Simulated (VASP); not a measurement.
# Ti36O (a cell with a defect) in VASP: single point with PBE

Aim: the single point of Ti36O (a cell with a defect) with PBE.

Program: VASP 6.6.1. These are calculated values, not measurements. Logs are shortened: lines on timing, memory, paths and dates and some standing lists are left out, and cuts for length are marked.

## 1. The cell of the first run

The cell holds a defect, 37 atoms: a = 8.818 Å, b = 8.818 Å, c = 9.297 Å, α = 90.00°, β = 90.00°, γ = 120.00°.

## 2. Single point, PBE

INCAR reads:

```
SYSTEM = Ti36O
PREC = Accurate ; ENCUT = 520
EDIFF = 1E-6 ; ISMEAR = 1
SIGMA = 0.1 ; LREAL = Auto
LASPH = .TRUE. ; NELM = 100
ALGO = Normal ; ISIF = 2
LWAVE = .FALSE. ; LCHARG = .TRUE.
GGA = PE ; LELF = .TRUE.
LVHAR = .TRUE. ; NBANDS = 243
LUSENCCL = .FALSE.
```

KPOINTS reads:

```
Automatic mesh
0
G
  2 2 2
  0 0 0
```

POSCAR reads:

```
Ti36O
1.0
    8.8180724700      0.0000000900      0.0000000000
   -4.4090363100      7.6366747300      0.0000000000
    0.0000000000      0.0000000000      9.2970418700
Ti O
36 1
Direct
    0.1302662505      0.2320280817      0.1223340731
    0.2393121068      0.0820570472      0.3779121412
    0.1009980774      0.2173541560      0.6293393191
    0.2215671623      0.1168426064      0.8703197332
    0.1011114173      0.5436734099      0.1160817618
    0.2393291749      0.4909574011      0.3779593605
    0.1128463007      0.5658887071      0.6296042421
    0.2215474390      0.4385006693      0.8702626183
    0.1010602527      0.8911318383      0.1160637991
    0.2019460451      0.7678410027      0.3632569421
    0.1128938220      0.8807699984      0.6296293038
    0.2314750567      0.7826022700      0.8793478737
    0.4423278590      0.2093251339      0.1207130199
    0.5727360496      0.1238524596      0.3795691199
    0.4634280057      0.2313382487      0.6344647128
    0.5555499927      0.1029231934      0.8742410880
    0.4422794148      0.5667183837      0.1206935513
    0.5457380019      0.4397650901      0.3716369194
    0.4635463445      0.5660527797      0.6344985946
    0.5628687708      0.4483055872      0.8824288537
    0.4501999539      0.8920082628      0.1357754453
    0.5727337316      0.7826534663      0.3795244820
    0.4353250984      0.8845407458      0.6155976363
    0.5555900612      0.7864572163      0.8742940081
    0.7755383579      0.2246507794      0.1231522904
    0.8970934661      0.1154322988      0.3688186036
    0.7839971596      0.2176892415      0.6305532536
    0.9002585273      0.1170028776      0.8854220638
    0.7822013545      0.5579970446      0.1306760814
    0.8939803808      0.4423866459      0.3762715118
    0.7737820765      0.5537303970      0.6185921372
    0.8834135304      0.4463645554      0.8710676055
    0.7755849088      0.8846443209      0.1231716514
    0.8939891300      0.7853348652      0.3763232487
    0.7839367940      0.9000972508      0.6305345380
    0.8833726853      0.7708095642      0.8710285608
    0.2216700588      0.2776721616      0.4412807920
```

Potentials or basis: VASP PAW PBE potentials, release 64 (Ti_sv, O).

Command:

```bash
$ cat potpaw_PBE.64/Ti_sv/POTCAR potpaw_PBE.64/O/POTCAR > POTCAR
$ mpirun -np 1 vasp_std > vasp.out
```

OUTCAR:

```text
SYSTEM = Ti36O
   PREC = Accurate
   ENCUT = 520
   EDIFF = 1E-6
   ISMEAR = 1
   LREAL = Auto
   LASPH = .TRUE.
   NELM = 100
   ISIF = 2
   GGA = PE

 ion  position               nearest neighbor table
   1  0.130  0.232  0.122-  28 2.82   4 2.83   8 2.83  17 2.86  13 2.86   5 2.89   9 2.89  26 2.90

   2  0.239  0.082  0.378-  37 1.90  10 2.63  14 2.77  11 2.81  34 2.86  13 2.86   9 2.86
   3  0.101  0.217  0.629-  37 1.98  35 2.80  27 2.80   8 2.81   4 2.81  28 2.83  26 2.88
   4  0.222  0.117  0.870-   3 2.81   1 2.83   8 2.84  28 2.84   9 2.86  15 2.87  11 2.87  13 2.88
[... 16 lines left out ...]
  13  0.442  0.209  0.121-  21 2.84  16 2.84   1 2.86   2 2.86  20 2.87  25 2.87   4 2.88   9 2.91

  14  0.573  0.124  0.380-   2 2.77  30 2.82  27 2.84  25 2.84  23 2.86  21 2.88  15 2.89  26 2.90
                            18 2.91
  15  0.463  0.231  0.634-  31 2.80  16 2.80  20 2.84   4 2.87  27 2.89  14 2.89
  16  0.556  0.103  0.874-  24 2.79  15 2.80  13 2.84  12 2.84  27 2.86  25 2.86  21 2.92
  17  0.442  0.567  0.121-  21 2.84  24 2.84   1 2.86   6 2.86  20 2.87  33 2.87   8 2.88   5 2.91

  18  0.546  0.440  0.372-  29 2.88  31 2.88  22 2.91  14 2.91
  19  0.464  0.566  0.634-  31 2.80  24 2.80  20 2.84   8 2.87  35 2.89  22 2.89
  20  0.563  0.448  0.882-  36 2.84  32 2.84  15 2.84  19 2.84  29 2.85  17 2.87  13 2.87
  21  0.450  0.892  0.136-  13 2.84  17 2.84  10 2.84  22 2.88  14 2.88  25 2.90  33 2.90  12 2.91
                            24 2.92  16 2.92
  22  0.573  0.783  0.380-   6 2.77  34 2.82  35 2.84  33 2.84  23 2.86  21 2.88  19 2.89  26 2.90
                            18 2.91
  23  0.435  0.885  0.616-  11 2.83   7 2.83  14 2.86  22 2.86  12 2.90
  24  0.556  0.786  0.874-  16 2.79  19 2.80  17 2.84  12 2.84  35 2.86  33 2.86  21 2.92
  25  0.776  0.225  0.123-  28 2.84  14 2.84   5 2.84  16 2.86  13 2.87  30 2.88  26 2.89  32 2.89
                            21 2.90  29 2.91
  26  0.897  0.115  0.369-   3 2.88  33 2.89  25 2.89  30 2.90  34 2.90  14 2.90  22 2.90   1 2.90

  27  0.784  0.218  0.631-   3 2.80  35 2.80  14 2.84  32 2.84  16 2.86  15 2.89  28 2.89
  28  0.900  0.117  0.885-   1 2.82   3 2.83  25 2.84  33 2.84   4 2.84   8 2.84  35 2.89  27 2.89
[... 8 lines left out ...]
  33  0.776  0.885  0.123-  28 2.84  22 2.84   9 2.84  24 2.86  17 2.87  34 2.88  26 2.89  36 2.89
                            21 2.90  29 2.91
  34  0.894  0.785  0.376-  10 2.80  22 2.82   2 2.86  31 2.86  29 2.87  33 2.88   9 2.89  11 2.89
                            26 2.90
  35  0.784  0.900  0.631-   3 2.80  27 2.80  22 2.84  36 2.84  24 2.86  19 2.89  28 2.89
  36  0.883  0.771  0.871-   9 2.82  20 2.84  35 2.84  11 2.85  32 2.86  31 2.87  33 2.89  29 2.91

  37  0.222  0.278  0.441-   2 1.90   6 1.90   3 1.98

  LATTYP: Found a hexagonal cell.
 ALAT       =     8.8180724700
 C/A-ratio  =     1.0543167911

  Lattice vectors:

 A1 = (   8.8180724700,   0.0000000900,   0.0000000000)
 A2 = (  -4.4090363100,   7.6366747300,   0.0000000000)
 A3 = (   0.0000000000,   0.0000000000,   9.2970418700)

Analysis of symmetry for initial positions (statically):
=====================================================================
 Subroutine PRICEL returns:
 Original cell was already a primitive cell.

 Routine SETGRP: Setting up the symmetry group for a
 hexagonal supercell.

 Subroutine GETGRP returns: Found  1 space group operations
 (whereof  1 operations were pure point group operations)
 out of a pool of 24 trial point group operations.

The static configuration has the point symmetry C_1 .

Analysis of symmetry for dynamics (positions and initial velocities):
=====================================================================
 Subroutine PRICEL returns:
 Original cell was already a primitive cell.

 Routine SETGRP: Setting up the symmetry group for a
 hexagonal supercell.

 Subroutine GETGRP returns: Found  1 space group operations
 (whereof  1 operations were pure point group operations)
 out of a pool of 24 trial point group operations.

The dynamic configuration has the point symmetry C_1 .

 Subroutine INISYM returns: Found  1 space group operations
 (whereof  1 operations are pure point group operations),
 and found     1 'primitive' translations

----------------------------------------------------------------------------------------

                                     Primitive cell

  volume of cell :     626.0698

  direct lattice vectors                    reciprocal lattice vectors
     8.818072470  0.000000090  0.000000000     0.113403467  0.065473524 -0.000000000
    -4.409036310  7.636674730  0.000000000    -0.000000001  0.130947046  0.000000000
     0.000000000  0.000000000  9.297041870     0.000000000 -0.000000000  0.107561095

  length of vectors
     8.818072470  8.818072472  9.297041870     0.130947046  0.130947046  0.107561095

  position of ions in fractional coordinates (direct lattice)
     0.130266251  0.232028082  0.122334073
     0.239312107  0.082057047  0.377912141
     0.100998077  0.217354156  0.629339319
     0.221567162  0.116842606  0.870319733
     0.101111417  0.543673410  0.116081762
     0.239329175  0.490957401  0.377959361
[... 29 lines left out ...]
     0.883372685  0.770809564  0.871028561
     0.221670059  0.277672162  0.441280792

  ion indices of the primitive-cell ions
   primitive index   ion index
                 1           1
                 2           2
                 3           3
                 4           4
                 5           5
                 6           6
[... 29 lines left out ...]
                36          36
                37          37

----------------------------------------------------------------------------------------

 KPOINTS: Automatic mesh

Automatic generation of k-mesh.
 Grid dimensions read from file:
 generate k-points for:    2    2    2

 Generating k-lattice:

  Cartesian coordinates                     Fractional coordinates (reciprocal lattice)
     0.056701734  0.032736762 -0.000000000     0.500000000  0.000000000  0.000000000
    -0.000000001  0.065473523  0.000000000     0.000000000  0.500000000  0.000000000
     0.000000000 -0.000000000  0.053780547     0.000000000  0.000000000  0.500000000

  Length of vectors
     0.065473523  0.065473523  0.053780547

  Shift w.r.t. Gamma in fractional coordinates (k-lattice)
     0.000000000  0.000000000  0.000000000

 Subroutine IBZKPT returns following result:
 ===========================================

 Found      8 irreducible k-points:

 Following reciprocal coordinates:
            Coordinates               Weight
  0.000000  0.000000  0.000000      1.000000
  0.500000  0.000000  0.000000      1.000000
  0.000000  0.500000  0.000000      1.000000
  0.500000  0.500000  0.000000      1.000000
  0.000000  0.000000  0.500000      1.000000
  0.500000  0.000000  0.500000      1.000000
  0.000000  0.500000  0.500000      1.000000
  0.500000  0.500000  0.500000      1.000000
   k-points           NKPTS =      8   k-points in BZ     NKDIM =      8   number of bands    NBANDS=    243
   number of dos      NEDOS =    301   number of ions     NIONS =     37
   total plane-waves  NPLWV = 343000
   dimension x,y,z NGX =    70 NGY =   70 NGZ =   70
   dimension x,y,z NGXF=   140 NGYF=  140 NGZF=  140
   ions per type =              36   1
   NGX,Y,Z   is equivalent  to a cutoff of  13.20, 13.20, 12.52 a.u.
   NGXF,Y,Z  is equivalent  to a cutoff of  26.39, 26.39, 25.03 a.u.
 SYSTEM =  Ti36O
   PREC   = accura    normal or accurate (medium, high low for compatibility)
   ISTART =      0    job   : 0-new  1-cont  2-samecut
   ICHARG =      2    charge: 1-file 2-atom 10-const
   ISPIN  =      1    spin polarized calculation?
   LNONCOLLINEAR =      F non collinear calculations
   LSORBIT =      F    spin-orbit coupling
   LASPH  =      T    aspherical Exc in radial PAW
   ENCUT  =  520.0 eV  38.22 Ry    6.18 a.u.  16.40 16.40 17.29*2*pi/ulx,y,z
   NELM   =    100;   NELMIN=  2; NELMDL= -5     # of ELM steps
   EDIFF  = 0.1E-05   stopping-criterion for ELM
   LREAL  =      T    real-space projection
   EDIFFG = 0.1E-04   stopping-criterion for IOM
   NSW    =      0    number of steps for IOM
   IBRION =     -1    ionic relax: 0-MD 1-quasi-New 2-CG
   NFREE  =      0    steps in history (QN), initial steepest desc. (CG)
   ISIF   =      2    stress and relaxation
   ISYM   =      2    0-nonsym 1-usesym 2-fastsym
   POTIM  = 0.5000    time-step for ionic-motion
   TEBEG  =    0.0;   TEEND  =   0.0 temperature during run
   PSTRESS=    0.0 pullay stress
   NELECT =     438.0000    total number of electrons
   NUPDOWN=      -1.0000    fix difference up-down
   EMIN   =  10.00;   EMAX   =-10.00  energy-range for DOS
   EFERMI =   0.00;   METHOD = LEGACY
   ISMEAR =     1;   SIGMA  =   0.10  broadening in eV -4-tet -1-fermi 0-gaus
   EFERMI_NEDOS =   21; number of points for ismear=-14 and -15
   IALGO  =     38    algorithm
   IMIX   =      4    mixing-type and parameters
     AMIX     =   0.40;   BMIX     =  1.00
     AMIX_MAG =   1.60;   BMIX_MAG =  1.00
  volume/ion in A,a.u.               =      16.92       114.19
  Fermi-wavevector in a.u.,A,eV,Ry     =   1.453311  2.746360 28.737048  2.112113
  Thomas-Fermi vector in A             =   2.570592
   LORBIT       =      0    0 simple, 1 ext, 2 COOP (PROOUT), +10 PAW based schemes
   GGA     = PE    functional components
   LHFCALC =     F    Hartree Fock is set to
   AEXX    =    0.0000 exact exchange contribution
   IVDW    =     0    specifies the selected vdW correction
   LEPSILON=     F    determine dielectric tensor
   LRPA    =     F    only Hartree local field effects (RPA)
 non-spin polarized calculation
 Methfessel and Paxton  Order N= 1 SIGMA  =   0.10
  energy-cutoff  :      520.00
  volume of cell :      626.07
 maximum number of plane-waves:     16954
 NGX is ok and might be reduce to    70

 number of electron     437.9999980 magnetization

 Free energy of the ion-electron system (eV)
  ---------------------------------------------------
  ext. energy  EPLUGINS =         0.00000000
  ---------------------------------------------------
  free energy    TOTEN  =      -290.44804230 eV

  energy without entropy =     -290.46114196  energy(sigma->0) =     -290.45240885

 E-fermi :   8.4191     XC(G=0): -11.5418

 val. band max:        8.4183413877   @ k =   0.5000   0.0000   0.0000
 cond. band min:       8.4251184369   @ k =   0.0000   0.5000   0.5000
 fundamental gap:      0.0067770492
 Fermi energy:         8.4190570007

 k-point     1 :       0.0000    0.0000    0.0000
  band No.  band energies     occupation
      1     -48.5013      2.00000
      2     -48.4350      2.00000
      3     -48.4151      2.00000
      4     -48.3978      2.00000
      5     -48.3773      2.00000
      6     -48.3607      2.00000
[... 1861 lines left out ...]
    230       8.7795     -0.00000
    231       8.7998     -0.00000
 [bands above 231 left out]

------------------------ aborting loop because EDIFF is reached ----------------------------------------

  FORCE on cell =-STRESS in cart. coord.  units (eV):
  Direction    XX          YY          ZZ          XY          YZ          ZX
  --------------------------------------------------------------------------------------
  -------------------------------------------------------------------------------------
  Total        4.7652760      6.3862417      4.2143561     -1.4000410      0.6418018      1.1322609
  in kB       12.1948341     16.3430530     10.7849732     -3.5828498      1.6424372      2.8975727
  external PRESSURE =      13.1076201 kB  Pullay stress =       0.0000000 kB

 VOLUME and BASIS-vectors are now :
 -----------------------------------------------------------------------------
  energy-cutoff  :      520.00
  volume of cell :      626.07
      direct lattice vectors                 reciprocal lattice vectors
     8.818072470  0.000000090  0.000000000     0.113403467  0.065473524 -0.000000000
    -4.409036310  7.636674730  0.000000000    -0.000000001  0.130947046  0.000000000
     0.000000000  0.000000000  9.297041870     0.000000000 -0.000000000  0.107561095

 POSITION                                       TOTAL-FORCE (eV/Angst)
 -----------------------------------------------------------------------------------
      0.12568      1.77192      1.13734         0.001518     -0.016918     -0.007923
      1.74848      0.62664      3.51346         0.023516     -0.043940     -0.044039
     -0.06771      1.65986      5.85099        -0.022803     -0.003563      0.045138
      1.43863      0.89229      8.09140        -0.003966      0.006540      0.000720
     -1.50547      4.15186      1.07922         0.013788      0.012376      0.015839
     -0.05423      3.74928      3.51390        -0.029976      0.038765     -0.031579
[... 29 lines left out ...]
      4.39112      5.88642      8.09799        -0.024732     -0.003558     -0.004993
      0.73044      2.12049      4.10261         0.013244      0.006172      0.014343
 -----------------------------------------------------------------------------------
    total drift:                               -0.087716      0.060622     -0.031413

  FREE ENERGIE OF THE ION-ELECTRON SYSTEM (eV)
  ---------------------------------------------------
  free  energy   TOTEN  =      -290.4480423017 eV

  energy  without entropy=     -290.4611419594  energy(sigma->0) =     -290.45240885
```

Run time: 8.1 min. Hardware: 1 × NVIDIA H100 80GB with 1 thread of Intel Xeon Platinum 8481C at 2.70GHz (Sapphire Rapids), shared host; peak memory 2 GiB.

What came out:

* Free energy: -290.4480 eV
* Pressure: 1.3 GPa
* Largest force: 0.067 eV/Å
* Band gap on the k mesh: zero (bands 219 and 220 overlap by 0.06 eV)

Forces on the atoms (eV/Å):
```
Ti   0.002 -0.017 -0.008
Ti   0.024 -0.044 -0.044
Ti  -0.023 -0.004  0.045
Ti  -0.004  0.007  0.001
Ti   0.014  0.012  0.016
Ti  -0.030  0.039 -0.032
Ti  -0.001  0.011  0.006
Ti  -0.001  0.005 -0.003
Ti   0.004 -0.010  0.003
Ti   0.002 -0.005 -0.006
Ti  -0.002 -0.002  0.006
Ti  -0.001 -0.003  0.009
Ti  -0.002  0.002  0.001
Ti   0.006  0.008  0.004
Ti   0.002 -0.011 -0.005
Ti   0.002 -0.006 -0.003
Ti  -0.002  0.003  0.002
Ti   0.008  0.004 -0.001
Ti   0.000  0.005  0.001
Ti  -0.002 -0.004 -0.003
Ti   0.007 -0.003  0.001
Ti  -0.002 -0.002  0.007
Ti   0.006  0.004 -0.006
Ti   0.002  0.004 -0.001
Ti  -0.009  0.006  0.003
Ti   0.001  0.003  0.002
Ti   0.002 -0.002 -0.004
Ti  -0.010  0.009  0.002
Ti   0.008  0.003 -0.005
Ti   0.006  0.001 -0.008
Ti   0.000  0.005  0.003
Ti   0.008 -0.006  0.000
Ti  -0.007 -0.003  0.006
Ti   0.009 -0.006 -0.006
Ti  -0.006 -0.004  0.006
Ti  -0.025 -0.004 -0.005
O    0.013  0.006  0.014
```

Stress tensor (GPa, compression positive):
```
 1.22 -0.36  0.29
-0.36  1.63  0.16
 0.29  0.16  1.08
```

Caveat: the k points lie up to 0.41 Å⁻¹ apart.
